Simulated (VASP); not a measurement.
# HoS4 (P6/mmm) in VASP: relaxation of cell and atoms with PBE

Aim: the relaxation of cell and atoms of HoS4 with PBE.

Everything below comes from runs of VASP 6.6.1. Logs are shortened: lines on timing, memory, paths and dates and some standing lists are left out, and cuts for length are marked.

## 1. The cell of the first run

The structure is hexagonal, space group P6/mmm (No. 191). Conventional cell: a = 5.451 Å, b = 5.451 Å, c = 4.909 Å, α = 90.00°, β = 90.00°, γ = 120.00°. Within 3.2 Å of Ho (site symmetry 6/mmm) lie 2 S at 2.45 Å. Within 3.7 Å of S (site symmetry mmm) lie 6 S at 2.73 Å and 4 Ho at 3.67 Å. Within 3.2 Å of S (site symmetry 6/mmm) lie 2 Ho at 2.45 Å and 6 S at 2.73 Å.

The cell was generated, and may not be a known phase.

## 2. Relaxation of cell and atoms, PBE

File INCAR:

```
SYSTEM = HoS4
PREC = Accurate
ENCUT = 500
EDIFF = 1E-7
ISMEAR = 0
SIGMA = 0.1
LREAL = .FALSE.
LASPH = .TRUE.
NELM = 200
ALGO = Normal
ISIF = 3
LWAVE = .FALSE.
LCHARG = .FALSE.
GGA = PE
IBRION = 2
NSW = 100
EDIFFG = -0.01
GGA_COMPAT = .FALSE.
NELMIN = 4
LMAXMIX = 6
```

File KPOINTS:

```
Automatic mesh
0
G
  12 12 8
  0 0 0
```

File POSCAR:

```
HoS4
1.0
    5.4512647907      0.0000000000      0.0000000000
   -2.7256323953      4.7209337915      0.0000000000
    0.0000000000      0.0000000000      4.9086423220
Ho S
1 4
Direct
    0.0000000000      0.0000000000      0.0000000000
    0.5000000000      0.0000000000      0.5000000000
    0.0000000000      0.5000000000      0.5000000000
    0.5000000000      0.5000000000      0.5000000000
    0.0000000000      0.0000000000      0.5000000000
```

Potentials or basis: VASP PAW PBE potentials, release 64 (Ho_3, S), 4f in core.

Command:

```sh
$ cat potpaw_PBE.64/Ho_3/POTCAR potpaw_PBE.64/S/POTCAR > POTCAR
$ mpirun -np 1 vasp_std > vasp.out
```

OUTCAR:

```text
SYSTEM = HoS4
   PREC = Accurate
   ENCUT = 500
   EDIFF = 1E-7
   ISMEAR = 0
   LREAL = .FALSE.
   LASPH = .TRUE.
   NELM = 200
   ISIF = 3
   GGA = PE
   IBRION = 2
   NSW = 100
   EDIFFG = -0.01
   NELMIN = 4

 ion  position               nearest neighbor table
   1  0.000  0.000  0.000-   5 2.45   5 2.45
   2  0.500  0.000  0.500-   4 2.73   4 2.73   5 2.73   5 2.73   3 2.73   3 2.73
   3  0.000  0.500  0.500-   5 2.73   5 2.73   4 2.73   4 2.73   2 2.73   2 2.73
   4  0.500  0.500  0.500-   2 2.73   2 2.73   3 2.73   3 2.73   5 2.73   5 2.73
   5  0.000  0.000  0.500-   1 2.45   1 2.45   3 2.73   3 2.73   2 2.73   2 2.73   4 2.73   4 2.73

  LATTYP: Found a hexagonal cell.
 ALAT       =     5.4512647907
 C/A-ratio  =     0.9004593448

  Lattice vectors:

 A1 = (   5.4512647907,   0.0000000000,   0.0000000000)
 A2 = (  -2.7256323953,   4.7209337915,   0.0000000000)
 A3 = (   0.0000000000,   0.0000000000,   4.9086423220)

Analysis of symmetry for initial positions (statically):
=====================================================================
 Subroutine PRICEL returns:
 Original cell was already a primitive cell.

 Routine SETGRP: Setting up the symmetry group for a
 hexagonal supercell.

 Subroutine GETGRP returns: Found 24 space group operations
 (whereof 24 operations were pure point group operations)
 out of a pool of 24 trial point group operations.

The static configuration has the point symmetry D_6h.

Analysis of symmetry for dynamics (positions and initial velocities):
=====================================================================
 Subroutine PRICEL returns:
 Original cell was already a primitive cell.

 Routine SETGRP: Setting up the symmetry group for a
 hexagonal supercell.

 Subroutine GETGRP returns: Found 24 space group operations
 (whereof 24 operations were pure point group operations)
 out of a pool of 24 trial point group operations.

The dynamic configuration has the point symmetry D_6h.

 Subroutine INISYM returns: Found 24 space group operations
 (whereof 24 operations are pure point group operations),
 and found     1 'primitive' translations

----------------------------------------------------------------------------------------

                                     Primitive cell

  volume of cell :     126.3242

  direct lattice vectors                    reciprocal lattice vectors
     5.451264791  0.000000000  0.000000000     0.183443666  0.105911250  0.000000000
    -2.725632395  4.720933792  0.000000000     0.000000000  0.211822500  0.000000000
     0.000000000  0.000000000  4.908642322     0.000000000  0.000000000  0.203722320

  length of vectors
     5.451264791  5.451264791  4.908642322     0.211822500  0.211822500  0.203722320

  position of ions in fractional coordinates (direct lattice)
     0.000000000  0.000000000  0.000000000
     0.500000000  0.000000000  0.500000000
     0.000000000  0.500000000  0.500000000
     0.500000000  0.500000000  0.500000000
     0.000000000  0.000000000  0.500000000

  ion indices of the primitive-cell ions
   primitive index   ion index
                 1           1
                 2           2
                 3           3
                 4           4
                 5           5

----------------------------------------------------------------------------------------

 KPOINTS: Automatic mesh

Automatic generation of k-mesh.
 Grid dimensions read from file:
 generate k-points for:   12   12    8

 Generating k-lattice:

  Cartesian coordinates                     Fractional coordinates (reciprocal lattice)
     0.015286972  0.008825938  0.000000000     0.083333333  0.000000000  0.000000000
     0.000000000  0.017651875  0.000000000     0.000000000  0.083333333  0.000000000
     0.000000000  0.000000000  0.025465290     0.000000000  0.000000000  0.125000000

  Length of vectors
     0.017651875  0.017651875  0.025465290

  Shift w.r.t. Gamma in fractional coordinates (k-lattice)
     0.000000000  0.000000000  0.000000000

 Subroutine IBZKPT returns following result:
 ===========================================

 Found     95 irreducible k-points:

 Following reciprocal coordinates:
            Coordinates               Weight
  0.000000  0.000000  0.000000      1.000000
  0.083333  0.000000  0.000000      6.000000
  0.166667 -0.000000  0.000000      6.000000
  0.250000  0.000000  0.000000      6.000000
  0.333333  0.000000  0.000000      6.000000
  0.416667  0.000000  0.000000      6.000000
[... 16 lines left out ...]
  0.250000  0.000000  0.125000     12.000000
  0.333333  0.000000  0.125000     12.000000
 [... further k-points ...]
   k-points           NKPTS =     95   k-points in BZ     NKDIM =     95   number of bands    NBANDS=     20
   number of dos      NEDOS =    301   number of ions     NIONS =      5
   total plane-waves  NPLWV =  57600
   dimension x,y,z NGX =    40 NGY =   40 NGZ =   36
   dimension x,y,z NGXF=    80 NGYF=   80 NGZF=   72
   ions per type =               1   4
   NGX,Y,Z   is equivalent  to a cutoff of  12.20, 12.20, 12.19 a.u.
   NGXF,Y,Z  is equivalent  to a cutoff of  24.40, 24.40, 24.38 a.u.
 SYSTEM =  HoS4
   PREC   = accura    normal or accurate (medium, high low for compatibility)
   ISTART =      0    job   : 0-new  1-cont  2-samecut
   ICHARG =      2    charge: 1-file 2-atom 10-const
   ISPIN  =      1    spin polarized calculation?
   LNONCOLLINEAR =      F non collinear calculations
   LSORBIT =      F    spin-orbit coupling
   LASPH  =      T    aspherical Exc in radial PAW
   ENCUT  =  500.0 eV  36.75 Ry    6.06 a.u.   9.94  9.94  8.95*2*pi/ulx,y,z
   NELM   =    200;   NELMIN=  4; NELMDL= -5     # of ELM steps
   EDIFF  = 0.1E-06   stopping-criterion for ELM
   LREAL  =      F    real-space projection
   EDIFFG = -.1E-01   stopping-criterion for IOM
   NSW    =    100    number of steps for IOM
   IBRION =      2    ionic relax: 0-MD 1-quasi-New 2-CG
   NFREE  =      1    steps in history (QN), initial steepest desc. (CG)
   ISIF   =      3    stress and relaxation
   ISYM   =      2    0-nonsym 1-usesym 2-fastsym
   POTIM  = 0.5000    time-step for ionic-motion
   TEBEG  =    0.0;   TEEND  =   0.0 temperature during run
   PSTRESS=    0.0 pullay stress
   NELECT =      33.0000    total number of electrons
   NUPDOWN=      -1.0000    fix difference up-down
   EMIN   =  10.00;   EMAX   =-10.00  energy-range for DOS
   EFERMI =   0.00;   METHOD = LEGACY
   ISMEAR =     0;   SIGMA  =   0.10  broadening in eV -4-tet -1-fermi 0-gaus
   EFERMI_NEDOS =   21; number of points for ismear=-14 and -15
   IALGO  =     38    algorithm
   IMIX   =      4    mixing-type and parameters
     AMIX     =   0.40;   BMIX     =  1.00
     AMIX_MAG =   1.60;   BMIX_MAG =  1.00
  volume/ion in A,a.u.               =      25.26       170.50
  Fermi-wavevector in a.u.,A,eV,Ry     =   1.046527  1.977650 14.901368  1.095220
  Thomas-Fermi vector in A             =   2.181369
   LORBIT       =      0    0 simple, 1 ext, 2 COOP (PROOUT), +10 PAW based schemes
   GGA     = PE    functional components
   LHFCALC =     F    Hartree Fock is set to
   AEXX    =    0.0000 exact exchange contribution
   IVDW    =     0    specifies the selected vdW correction
   LEPSILON=     F    determine dielectric tensor
   LRPA    =     F    only Hartree local field effects (RPA)
 conjugate gradient relaxation of ions
 non-spin polarized calculation
 Gauss-broadening in eV      SIGMA  =   0.10
  energy-cutoff  :      500.00
  volume of cell :      126.32
 maximum number of plane-waves:      3228
 NGX is ok and might be reduce to    40
   NGX = 19   NGY = 19   NGZ = 17

--------------------------------------- Ionic step        1  -------------------------------------------

 number of electron      32.9999998 magnetization

 Free energy of the ion-electron system (eV)
  ---------------------------------------------------
  ext. energy  EPLUGINS =         0.00000000
  ---------------------------------------------------
  free energy    TOTEN  =       -19.64238209 eV

  energy without entropy =      -19.62861883  energy(sigma->0) =      -19.63550046

------------------------ aborting loop because EDIFF is reached ----------------------------------------

  FORCE on cell =-STRESS in cart. coord.  units (eV):
  Direction    XX          YY          ZZ          XY          YZ          ZX
  --------------------------------------------------------------------------------------
  -------------------------------------------------------------------------------------
  Total        0.0317106      0.0317106      0.1588321      0.0000000      0.0000000     -0.0000000
  in kB        0.4021875      0.4021875      2.0144764      0.0000000      0.0000000     -0.0000000
  external PRESSURE =       0.9396171 kB  Pullay stress =       0.0000000 kB
[... 63 lines left out ...]
  energy  without entropy=      -19.6286290467  energy(sigma->0) =      -19.63552492

--------------------------------------- Ionic step        3  -------------------------------------------

 number of electron      32.9999998 magnetization

 Free energy of the ion-electron system (eV)
  ---------------------------------------------------
  ext. energy  EPLUGINS =         0.00000000
  ---------------------------------------------------
  free energy    TOTEN  =       -19.64245745 eV

  energy without entropy =      -19.62867838  energy(sigma->0) =      -19.63556792

 E-fermi :   3.9432     XC(G=0):  -8.9099

 val. band max:        3.9326387052   @ k =   0.2500   0.1667   0.1250
 cond. band min:       3.9469075949   @ k =   0.1667   0.1667   0.1250
 fundamental gap:      0.0142688897
 Fermi energy:         3.9431850473

 k-point     1 :       0.0000    0.0000    0.0000
  band No.  band energies     occupation
      1     -21.9676      2.00000
      2     -21.9676      2.00000
      3     -21.7801      2.00000
      4     -11.6963      2.00000
      5      -8.3913      2.00000
      6      -7.5003      2.00000
[... 12 lines left out ...]
     19       4.6545      0.00000
[... 513 lines left out ...]
      4     -11.0801      2.00000
      5      -9.3332      2.00000
      6      -8.0796      2.00000
[... 12 lines left out ...]
     19       4.9360      0.00000
     20       5.3589      0.00000

 [... further k-points ...]

------------------------ aborting loop because EDIFF is reached ----------------------------------------

  FORCE on cell =-STRESS in cart. coord.  units (eV):
  Direction    XX          YY          ZZ          XY          YZ          ZX
  --------------------------------------------------------------------------------------
  -------------------------------------------------------------------------------------
  Total        0.0079470      0.0079470      0.0015257      0.0000000     -0.0000000      0.0000000
  in kB        0.1006663      0.1006663      0.0193260      0.0000000     -0.0000000      0.0000000
  external PRESSURE =       0.0735529 kB  Pullay stress =       0.0000000 kB
[... 20 lines left out ...]
  FREE ENERGIE OF THE ION-ELECTRON SYSTEM (eV)
  ---------------------------------------------------
  free  energy   TOTEN  =       -19.6424574539 eV

  energy  without entropy=      -19.6286783797  energy(sigma->0) =      -19.63556792

 reached required accuracy - stopping structural energy minimisation
```

Wall time 3.6 min (1 thread of AMD EPYC 9R45 (Zen 5), shared host); peak memory 0.36 GiB.

Results:

```yaml
Free_energy: -19.6425 eV
Relaxed_volume: 25.30 Å³/atom
Relaxed_cell: a = 5.452 Å, b = 5.452 Å, c = 4.913 Å, α = 90.00°, β = 90.00°, γ = 120.00°
Space_group_after_relaxing_to_0.1_Å: P6/mmm (No. 191)
Energy_gained_by_relaxing: 0.0 meV/atom
Ionic_steps: 3
Pressure_after_relaxing: 0.0 GPa
Band_gap_on_the_k_mesh: zero (an odd number of electrons rules out a gap without spin polarisation)
```

Final structure:
```cif
data_structure
_symmetry_space_group_name_H-M 'P 1'
_symmetry_Int_Tables_number 1
_cell_length_a 5.4522
_cell_length_b 5.4522
_cell_length_c 4.9130
_cell_angle_alpha 90.000
_cell_angle_beta 90.000
_cell_angle_gamma 120.000
_cell_volume 126.48
loop_
_atom_site_label
_atom_site_type_symbol
_atom_site_fract_x
_atom_site_fract_y
_atom_site_fract_z
_atom_site_occupancy
Ho1 Ho 0.00000 0.00000 0.00000 1
S1 S 0.50000 0.00000 0.50000 1
S2 S 0.00000 0.50000 0.50000 1
S3 S 0.50000 0.50000 0.50000 1
S4 S 0.00000 0.00000 0.50000 1
```

Levels at points of the mesh, in eV from the Fermi level:
```tsv
k point	band 15	band 16	band 17	band 18	band 19	band 20
(0.00, 0.00, 0.00)	-0.50	0.40	0.40	0.71	0.71	0.86
(0.50, 0.00, 0.00)	-1.79	-1.76	-1.66	0.58	1.35	1.59
(0.00, 0.00, 0.50)	0.33	0.33	0.88	1.92	2.24	2.24
(0.50, 0.00, 0.50)	-1.82	-1.82	-1.75	1.10	1.17	1.59
```

Caveat: spin-orbit coupling is left out, which moves the levels of the heavy elements; the 4f electrons are frozen in the core, so they carry no moment and show no levels; an odd number of electrons without spin polarisation forces a metal; a magnetic or distorted state may lie lower; the run has no spin polarisation. With open d or f shells a metallic result of PBE can be an artefact of self-interaction; +U or a hybrid may open a gap.
